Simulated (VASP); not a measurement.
A run of VASP 6.6.1 is set up as follows.

INCAR

```
PREC = Accurate
ENCUT = 600
EDIFF = 1E-6
ISMEAR = -1
SIGMA = 0.05
LREAL = F
LASPH = T
NELM = 150
ALGO = Normal
ISIF = 3
LWAVE = F
LCHARG = F
ISPIN = 2
MAGMOM = 1.7 1.7
LORBIT = 11
LMAXMIX = 4
GGA = RE
IBRION = 2
NSW = 80
EDIFFG = -0.01
```

KPOINTS

```
regular mesh
0
Gamma
  11 11 11
```

The input POSCAR:

```
Co
1.0
    0.0000000000      2.4634331982      2.4634331982
    2.4634331982      0.0000000000      2.4634331982
    2.4634331982      2.4634331982      0.0000000000
Co
2
Direct
    0.1250000000      0.1250000000      0.1250000000
    0.8750000000      0.8750000000      0.8750000000
```

Potentials or basis: VASP PAW PBE potentials, release 64 (Co).

Command:

```bash
$ cat potpaw_PBE.64/Co/POTCAR > POTCAR
$ mpirun -np 1 vasp_std > vasp.out
```

(1) Estimate the relaxed volume.

(2) Predict the net moment.

Results:

(1) 16.70 Å³/atom.

(2) 3.47 μB per cell.

Caveat: the PAW data sets were made with another functional, which shifts forces and pressure a little.

Run time: the revPBE cell relaxation behind this (2 atoms in its input) took 2.2 min on one MPI rank of Intel Xeon 8481C. The host was shared with other jobs, which can slow a run.
